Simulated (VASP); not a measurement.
**PbS: single point with PBE**

Crystal: PbS.

```
Pb S
1.0
     0.00000    2.96575    2.96575
     2.96575    0.00000    2.96575
     2.96575    2.96575    0.00000
Pb S
1 1
Cartesian
  0.0000 0.0000 0.0000
  2.9657 2.9657 2.9657
```

```
Program             : VASP 6.6.1
Task                : single point
Functional          : PBE
Potentials or basis : VASP PAW PBE potentials, release 64 (Pb_d, S)
Cutoff              : 500 eV
k mesh              : 6 × 6 × 6
Occupations         : gaussian, width 0.1 eV
Spin                : no spin polarisation
```

| Item | Value |
| --- | --- |
| Pressure | 2.1 GPa |
| Band gap on the k mesh | 0.37 eV |

Levels at points of the mesh, in eV from the valence-band top:
```
           k point  band 6  band 7  band 8  band 9  band 10  band 11  band 12  band 13  band 14  band 15
(0.00, 0.00, 0.00)  -13.60   -6.04   -2.17   -2.17    -2.17     5.21     5.21     5.21     6.73     6.73
(0.50, 0.00, 0.00)  -12.36   -8.85   -1.78   -1.78     0.00     0.37     1.96     1.96     8.66    10.12
(0.50, 0.50, 0.00)  -11.93   -7.20   -5.20   -3.44    -3.44     3.86     5.58     5.68     5.68    11.17
```

Wall time 7.6 s on 1 thread of Intel Xeon 8481C, with other jobs on the host, peak memory 0.18 GiB.

Caveat: spin-orbit coupling is left out, which moves the levels of the heavy elements. A k mesh can miss the band edges.
